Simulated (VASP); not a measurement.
# Hf3H4 (F-43m) in VASP: a series of runs

Hf3H4 is run at these levels: PBE; tasks: single point.

All numbers are computed with VASP 6.6.1; they aren't measurements. Logs are shortened: lines on timing, memory, paths and dates and some standing lists are left out, and cuts for length are marked.

### 1 The cell of the first run

Symmetry: F-43m, No. 216, cubic system. The conventional cell has a = 6.962 Å, b = 6.962 Å, c = 6.962 Å, α = 90.00°, β = 90.00°, γ = 90.00°. Within 3.7 Å of Hf (site symmetry -43m) lie 12 H at 2.84 Å and 10 Hf at 3.01 to 3.48 Å. Within 3.9 Å of Hf (site symmetry -43m) lie 12 H at 2.98 Å and 8 Hf at 3.01 Å. Hf (site symmetry -43m) has 4 H at 1.89 Å within 2.5 Å. H (site symmetry 3m) has 3 H at 1.83 Å and 1 Hf at 1.89 Å within 2.4 Å.

The cell was generated, and may not be a known phase.

### 2 Single point, PBE

INCAR reads:

```
ALGO = Normal
EDIFF = 1E-6
ENCUT = 500
GGA = PE
GGA_COMPAT = False
ISIF = 2
ISMEAR = 0
LASPH = True
LCHARG = False
LREAL = False
LWAVE = False
NBANDS = 26
NELM = 120
PREC = Accurate
SIGMA = 0.2
```

KPOINTS reads:

```
k-points
0
Gamma
  4 4 4
```

POSCAR reads:

```
Hf3H4
1.0
    0.0000000000      3.4809687346      3.4809687346
    3.4809687346      0.0000000000      3.4809687346
    3.4809687346      3.4809687346      0.0000000000
Hf H
3 4
Direct
    0.0000000000      0.0000000000      0.0000000000
    0.7500000000      0.7500000000      0.7500000000
    0.5000000000      0.5000000000      0.5000000000
    0.3429628315      0.3429628315      0.3429628315
    0.3429628315      0.3429628315     -0.0288884944
    0.3429628315     -0.0288884944      0.3429628315
   -0.0288884944      0.3429628315      0.3429628315
```

Potentials or basis: VASP PAW PBE potentials, release 64 (Hf_pv, H).

Launch:

```sh
> cat potpaw_PBE.64/Hf_pv/POTCAR potpaw_PBE.64/H/POTCAR > POTCAR
> mpirun -np 1 vasp_std > vasp.out
```

OUTCAR:

```text
EDIFF = 1E-6
   ENCUT = 500
   GGA = PE
   ISIF = 2
   ISMEAR = 0
   LASPH = True
   LREAL = False
   NELM = 120
   PREC = Accurate

 ion  position               nearest neighbor table
   1  0.000  0.000  0.000-   2 3.01   2 3.01   2 3.01   2 3.01   3 3.48   3 3.48   3 3.48   3 3.48
                             3 3.48   3 3.48
   2  0.750  0.750  0.750-   3 3.01   3 3.01   3 3.01   1 3.01   3 3.01   1 3.01   1 3.01   1 3.01

   3  0.500  0.500  0.500-   4 1.89   6 1.89   7 1.89   5 1.89   2 3.01   2 3.01   2 3.01   2 3.01
                             1 3.48   1 3.48   1 3.48   1 3.48   1 3.48   1 3.48
   4  0.343  0.343  0.343-   3 1.89
   5  0.343  0.343  0.971-   3 1.89
   6  0.343  0.971  0.343-   3 1.89
   7  0.971  0.343  0.343-   3 1.89

  LATTYP: Found a face centered cubic cell.
 ALAT       =     6.9619374692

  Lattice vectors:

 A1 = (   0.0000000000,   3.4809687346,   3.4809687346)
 A2 = (   3.4809687346,   0.0000000000,   3.4809687346)
 A3 = (   3.4809687346,   3.4809687346,   0.0000000000)

Analysis of symmetry for initial positions (statically):
=====================================================================
 Subroutine PRICEL returns:
 Original cell was already a primitive cell.

 Routine SETGRP: Setting up the symmetry group for a
 face centered cubic supercell.

 Subroutine GETGRP returns: Found 24 space group operations
 (whereof 24 operations were pure point group operations)
 out of a pool of 48 trial point group operations.

The static configuration has the point symmetry T_d .

Analysis of symmetry for dynamics (positions and initial velocities):
=====================================================================
 Subroutine PRICEL returns:
 Original cell was already a primitive cell.

 Routine SETGRP: Setting up the symmetry group for a
 face centered cubic supercell.

 Subroutine GETGRP returns: Found 24 space group operations
 (whereof 24 operations were pure point group operations)
 out of a pool of 48 trial point group operations.

The dynamic configuration has the point symmetry T_d .

 Subroutine INISYM returns: Found 24 space group operations
 (whereof 24 operations are pure point group operations),
 and found     1 'primitive' translations

----------------------------------------------------------------------------------------

                                     Primitive cell

  volume of cell :      84.3588

  direct lattice vectors                    reciprocal lattice vectors
     0.000000000  3.480968735  3.480968735    -0.143638176  0.143638176  0.143638176
     3.480968735  0.000000000  3.480968735     0.143638176 -0.143638176  0.143638176
     3.480968735  3.480968735  0.000000000     0.143638176  0.143638176 -0.143638176

  length of vectors
     4.922833195  4.922833195  4.922833195     0.248788619  0.248788619  0.248788619

  position of ions in fractional coordinates (direct lattice)
     0.000000000  0.000000000  0.000000000
     0.750000000  0.750000000  0.750000000
     0.500000000  0.500000000  0.500000000
     0.342962832  0.342962832  0.342962832
     0.342962832  0.342962832  0.971111506
     0.342962832  0.971111506  0.342962832
     0.971111506  0.342962832  0.342962832

  ion indices of the primitive-cell ions
   primitive index   ion index
                 1           1
                 2           2
                 3           3
                 4           4
                 5           5
                 6           6
                 7           7

----------------------------------------------------------------------------------------

 KPOINTS: k-points

Automatic generation of k-mesh.
 Grid dimensions read from file:
 generate k-points for:    4    4    4

 Generating k-lattice:

  Cartesian coordinates                     Fractional coordinates (reciprocal lattice)
    -0.035909544  0.035909544  0.035909544     0.250000000  0.000000000  0.000000000
     0.035909544 -0.035909544  0.035909544     0.000000000  0.250000000  0.000000000
     0.035909544  0.035909544 -0.035909544     0.000000000  0.000000000  0.250000000

  Length of vectors
     0.062197155  0.062197155  0.062197155

  Shift w.r.t. Gamma in fractional coordinates (k-lattice)
     0.000000000  0.000000000  0.000000000

 Subroutine IBZKPT returns following result:
 ===========================================

 Found      8 irreducible k-points:

 Following reciprocal coordinates:
            Coordinates               Weight
  0.000000  0.000000  0.000000      1.000000
  0.250000  0.000000  0.000000      8.000000
  0.500000  0.000000  0.000000      4.000000
  0.250000  0.250000  0.000000      6.000000
  0.500000  0.250000  0.000000     24.000000
 -0.250000  0.250000  0.000000     12.000000
  0.500000  0.500000  0.000000      3.000000
 -0.250000  0.500000  0.250000      6.000000
   k-points           NKPTS =      8   k-points in BZ     NKDIM =      8   number of bands    NBANDS=     26
   number of dos      NEDOS =    301   number of ions     NIONS =      7
   total plane-waves  NPLWV =  46656
   dimension x,y,z NGX =    36 NGY =   36 NGZ =   36
   dimension x,y,z NGXF=    72 NGYF=   72 NGZF=   72
   ions per type =               3   4
   NGX,Y,Z   is equivalent  to a cutoff of  12.16, 12.16, 12.16 a.u.
   NGXF,Y,Z  is equivalent  to a cutoff of  24.31, 24.31, 24.31 a.u.
 SYSTEM =  unknown system
   PREC   = accura    normal or accurate (medium, high low for compatibility)
   ISTART =      0    job   : 0-new  1-cont  2-samecut
   ICHARG =      2    charge: 1-file 2-atom 10-const
   ISPIN  =      1    spin polarized calculation?
   LNONCOLLINEAR =      F non collinear calculations
   LSORBIT =      F    spin-orbit coupling
   LASPH  =      T    aspherical Exc in radial PAW
   ENCUT  =  500.0 eV  36.75 Ry    6.06 a.u.   8.98  8.98  8.98*2*pi/ulx,y,z
   NELM   =    120;   NELMIN=  2; NELMDL= -5     # of ELM steps
   EDIFF  = 0.1E-05   stopping-criterion for ELM
   LREAL  =      F    real-space projection
   EDIFFG = 0.1E-04   stopping-criterion for IOM
   NSW    =      0    number of steps for IOM
   IBRION =     -1    ionic relax: 0-MD 1-quasi-New 2-CG
   NFREE  =      0    steps in history (QN), initial steepest desc. (CG)
   ISIF   =      2    stress and relaxation
   ISYM   =      2    0-nonsym 1-usesym 2-fastsym
   POTIM  = 0.5000    time-step for ionic-motion
   TEBEG  =    0.0;   TEEND  =   0.0 temperature during run
   PSTRESS=    0.0 pullay stress
   NELECT =      34.0000    total number of electrons
   NUPDOWN=      -1.0000    fix difference up-down
   EMIN   =  10.00;   EMAX   =-10.00  energy-range for DOS
   EFERMI =   0.00;   METHOD = LEGACY
   ISMEAR =     0;   SIGMA  =   0.20  broadening in eV -4-tet -1-fermi 0-gaus
   EFERMI_NEDOS =   21; number of points for ismear=-14 and -15
   IALGO  =     38    algorithm
   IMIX   =      4    mixing-type and parameters
     AMIX     =   0.40;   BMIX     =  1.00
     AMIX_MAG =   1.60;   BMIX_MAG =  1.00
  volume/ion in A,a.u.               =      12.05        81.33
  Fermi-wavevector in a.u.,A,eV,Ry     =   1.209273  2.285195 19.896359  1.462341
  Thomas-Fermi vector in A             =   2.344855
   LORBIT       =      0    0 simple, 1 ext, 2 COOP (PROOUT), +10 PAW based schemes
   GGA     = PE    functional components
   LHFCALC =     F    Hartree Fock is set to
   AEXX    =    0.0000 exact exchange contribution
   IVDW    =     0    specifies the selected vdW correction
   LEPSILON=     F    determine dielectric tensor
   LRPA    =     F    only Hartree local field effects (RPA)
 non-spin polarized calculation
 Gauss-broadening in eV      SIGMA  =   0.20
  energy-cutoff  :      500.00
  volume of cell :       84.36
 maximum number of plane-waves:      2164
   NGX = 17   NGY = 17   NGZ = 17

 number of electron      34.0000004 magnetization

 Free energy of the ion-electron system (eV)
  ---------------------------------------------------
  ext. energy  EPLUGINS =         0.00000000
  ---------------------------------------------------
  free energy    TOTEN  =       -39.43120584 eV

  energy without entropy =      -39.27443500  energy(sigma->0) =      -39.35282042

 E-fermi :   3.8343     XC(G=0): -10.8497

 val. band max:        3.8270302067   @ k =   0.0000   0.0000   0.0000
 cond. band min:       3.9135029978   @ k =  -0.2500   0.2500   0.0000
 fundamental gap:      0.0864727911
 Fermi energy:         3.8342731871

 k-point     1 :       0.0000    0.0000    0.0000
  band No.  band energies     occupation
      1     -27.3773      2.00000
      2     -27.3773      2.00000
      3     -27.3773      2.00000
      4     -26.5778      2.00000
      5     -26.5778      2.00000
      6     -26.5778      2.00000
[... 18 lines left out ...]
     25       9.2430      0.00000
     26       9.2617      0.00000

 k-point     2 :       0.2500    0.0000    0.0000
  band No.  band energies     occupation
      1     -27.3856      2.00000
      2     -27.3856      2.00000
      3     -27.3799      2.00000
      4     -26.5767      2.00000
      5     -26.5767      2.00000
      6     -26.5690      2.00000
[... 18 lines left out ...]
     25       8.4365      0.00000
     26       8.4463      0.00000

 k-point     3 :       0.5000    0.0000    0.0000
  band No.  band energies     occupation
      1     -27.3937      2.00000
      2     -27.3937      2.00000
      3     -27.3773      2.00000
      4     -26.5758      2.00000
      5     -26.5758      2.00000
      6     -26.5747      2.00000
[... 18 lines left out ...]
     25       8.1292      0.00000
     26       8.2356      0.00000

 k-point     4 :       0.2500    0.2500    0.0000
  band No.  band energies     occupation
      1     -27.4007      2.00000
      2     -27.4007      2.00000
      3     -27.3630      2.00000
      4     -26.5718      2.00000
      5     -26.5718      2.00000
      6     -26.5662      2.00000
[... 18 lines left out ...]
     25       8.7365      0.00000
     26       8.9927      0.00000

 k-point     5 :       0.5000    0.2500    0.0000
  band No.  band energies     occupation
      1     -27.4151      2.00000
      2     -27.4092      2.00000
      3     -27.3575      2.00000
      4     -26.6260      2.00000
      5     -26.5696      2.00000
      6     -26.5127      2.00000
[... 18 lines left out ...]
     25       7.9625      0.00000
     26       8.0799      0.00000

 k-point     6 :      -0.2500    0.2500    0.0000
  band No.  band energies     occupation
      1     -27.4115      2.00000
      2     -27.3944      2.00000
      3     -27.3646      2.00000
      4     -26.6269      2.00000
      5     -26.5742      2.00000
      6     -26.5141      2.00000
[... 18 lines left out ...]
     25       8.1069      0.00000
     26       8.1259      0.00000

 k-point     7 :       0.5000    0.5000    0.0000
  band No.  band energies     occupation
      1     -27.4243      2.00000
      2     -27.4243      2.00000
      3     -27.3544      2.00000
      4     -26.5638      2.00000
      5     -26.5636      2.00000
      6     -26.5636      2.00000
[... 18 lines left out ...]
     25       7.9687      0.00000
     26       7.9747      0.00000

 k-point     8 :      -0.2500    0.5000    0.2500
  band No.  band energies     occupation
      1     -27.4279      2.00000
      2     -27.4105      2.00000
      3     -27.3513      2.00000
      4     -26.6525      2.00000
      5     -26.5620      2.00000
      6     -26.4898      2.00000
[... 18 lines left out ...]
     25       7.6275      0.00000
     26       7.9314      0.00000

------------------------ aborting loop because EDIFF is reached ----------------------------------------

  FORCE on cell =-STRESS in cart. coord.  units (eV):
  Direction    XX          YY          ZZ          XY          YZ          ZX
  --------------------------------------------------------------------------------------
  -------------------------------------------------------------------------------------
  Total       -0.0563787     -0.0563787     -0.0563787      0.0000000      0.0000000     -0.0000000
  in kB       -1.0707685     -1.0707685     -1.0707685      0.0000000      0.0000000     -0.0000000
  external PRESSURE =      -1.0707685 kB  Pullay stress =       0.0000000 kB

 VOLUME and BASIS-vectors are now :
 -----------------------------------------------------------------------------
  energy-cutoff  :      500.00
  volume of cell :       84.36
      direct lattice vectors                 reciprocal lattice vectors
     0.000000000  3.480968735  3.480968735    -0.143638176  0.143638176  0.143638176
     3.480968735  0.000000000  3.480968735     0.143638176 -0.143638176  0.143638176
     3.480968735  3.480968735  0.000000000     0.143638176  0.143638176 -0.143638176

 POSITION                                       TOTAL-FORCE (eV/Angst)
 -----------------------------------------------------------------------------------
      0.00000      0.00000      0.00000         0.000000     -0.000000     -0.000000
      5.22145      5.22145      5.22145         0.000000     -0.000000     -0.000000
      3.48097      3.48097      3.48097         0.000000     -0.000000     -0.000000
      2.38769      2.38769      2.38769         0.002974      0.002974      0.002974
      4.57425      4.57425      2.38769        -0.002974     -0.002974      0.002974
      4.57425      2.38769      4.57425        -0.002974      0.002974     -0.002974
      2.38769      4.57425      4.57425         0.002974     -0.002974     -0.002974
 -----------------------------------------------------------------------------------
    total drift:                               -0.000000     -0.000000     -0.000000

  FREE ENERGIE OF THE ION-ELECTRON SYSTEM (eV)
  ---------------------------------------------------
  free  energy   TOTEN  =       -39.4312058402 eV

  energy  without entropy=      -39.2744350031  energy(sigma->0) =      -39.35282042
```

Wall time 25 s (1 thread of Intel Xeon 8481C, shared host); peak memory 0.2 GiB.

What came out:

- Free energy: -39.4312 eV
- Pressure: -0.1 GPa
- Largest force: 0.005 eV/Å
- Band gap on the k mesh: zero (bands 17 and 18 overlap by 0.14 eV)

Forces in eV/Å, atoms in the order of the input:
```
Hf   0.000  0.000  0.000
Hf   0.000  0.000  0.000
Hf   0.000  0.000  0.000
H    0.003  0.003  0.003
H   -0.003 -0.003  0.003
H   -0.003  0.003 -0.003
H    0.003 -0.003 -0.003
```

Levels at points of the mesh, in eV from the Fermi level:
| k point | band 13 | band 14 | band 15 | band 16 | band 17 | band 18 | band 19 | band 20 | band 21 | band 22 |
| --- | --- | --- | --- | --- | --- | --- | --- | --- | --- | --- |
| (0.00, 0.00, 0.00) | -3.18 | -1.97 | -1.97 | -0.39 | -0.01 | -0.01 | -0.01 | 1.95 | 1.95 | 1.95 |
| (0.50, 0.00, 0.00) | -3.25 | -1.51 | -0.61 | -0.61 | -0.54 | 0.11 | 0.11 | 0.89 | 0.89 | 3.08 |
| (0.50, 0.50, 0.00) | -2.81 | -2.56 | -2.56 | -0.29 | -0.15 | -0.15 | 1.49 | 1.56 | 1.56 | 2.35 |

Caveat: the k points lie up to 0.39 Å⁻¹ apart; spin-orbit coupling is left out, which moves the levels of the heavy elements.

(Part 1 of 2 ends here.)

The gap in the log of VASP goes by the Fermi energy; the results here count the filled bands.